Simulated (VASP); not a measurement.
Cd3HgO4:

```
CELL_PARAMETERS angstrom
4.80434 0.06758 -0.03087
0.06758 4.80546 -0.01117
-0.03087 -0.01117 4.67484
ATOMIC_POSITIONS crystal
Cd 0.50795 0.01534 0.49450
Cd 0.49895 0.50589 0.01799
Cd 0.99503 0.49979 0.50814
Hg 0.98424 0.99009 0.97950
O 0.00612 0.48318 0.98978
O 0.51857 0.49461 0.50144
O 0.00189 0.00955 0.51859
O 0.48726 0.00156 0.99005
```

- Program: VASP 6.6.1
- Task: relaxation of cell and atoms
- Functional: PBE
- Potentials or basis: VASP PAW PBE potentials, release 64 (Cd, Hg, O)
- Cutoff: 600 eV
- k mesh: 4 × 4 × 4
- Occupations: gaussian, width 0.2 eV
- Spin: no spin polarisation

At the start: pressure 6.8 GPa; volume 13.49 Å³/atom.

How do energy, volume and symmetry change on relaxing?

Over 14 steps the energy falls by 46.0 meV/atom and the volume is 14.04 Å³/atom (+4.1 %); space group P1 (No. 1, to 0.1 Å) before, Pm-3m (No. 221, to 0.1 Å).

Step by step:
| step | energy change (eV) | largest force (eV/Å) | pressure (GPa) | volume (Å³) |
| --- | --- | --- | --- | --- |
| 1 | 0.0000 | 1.6319 | 6.78 | 107.90 |
| 2 | -0.2344 | 0.2750 | -4.55 | 117.05 |
| 3 | -0.2633 | 0.4436 | -2.09 | 114.51 |
| 4 | -0.3244 | 0.2561 | -0.42 | 112.65 |
| 5 | -0.3391 | 0.2091 | 1.03 | 111.25 |
| 6 | -0.3537 | 0.1781 | -0.01 | 112.17 |
| 7 | -0.3557 | 0.1733 | -0.51 | 112.64 |
| 8 | -0.3615 | 0.0988 | 0.04 | 112.11 |
| 9 | -0.3625 | 0.0827 | 0.40 | 111.79 |
| 10 | -0.3649 | 0.0739 | -0.12 | 112.27 |
| 11 | -0.3651 | 0.0834 | -0.25 | 112.40 |
| 12 | -0.3669 | 0.0653 | 0.00 | 112.16 |
| 13 | -0.3673 | 0.0529 | 0.19 | 111.98 |
| 14 | -0.3680 | 0.0246 | -0.16 | 112.31 |

Final structure:
```
Cd Hg O
1.0
     4.82323    0.00216   -0.00133
     0.00207    4.82323   -0.00016
    -0.00117   -0.00002    4.82771
Cd Hg O
3 1 4
Direct
  0.50049 0.00040 0.49949
  0.50038 0.49954 0.00027
  0.00063 0.49959 0.49994
  0.99973 0.99943 0.99940
  0.99954 0.49981 0.00067
  0.50056 0.50069 0.49962
  0.99955 0.00024 0.49997
  0.49913 0.00030 0.00064
```

The PBE cell relaxation behind this (8 atoms in its input) took 23 min (wall time) on one MPI rank of Intel Xeon Platinum 8488C (Sapphire Rapids). The command was `mpirun -np 1 vasp_std > vasp.out`. The host was shared with other jobs, which can slow a run.
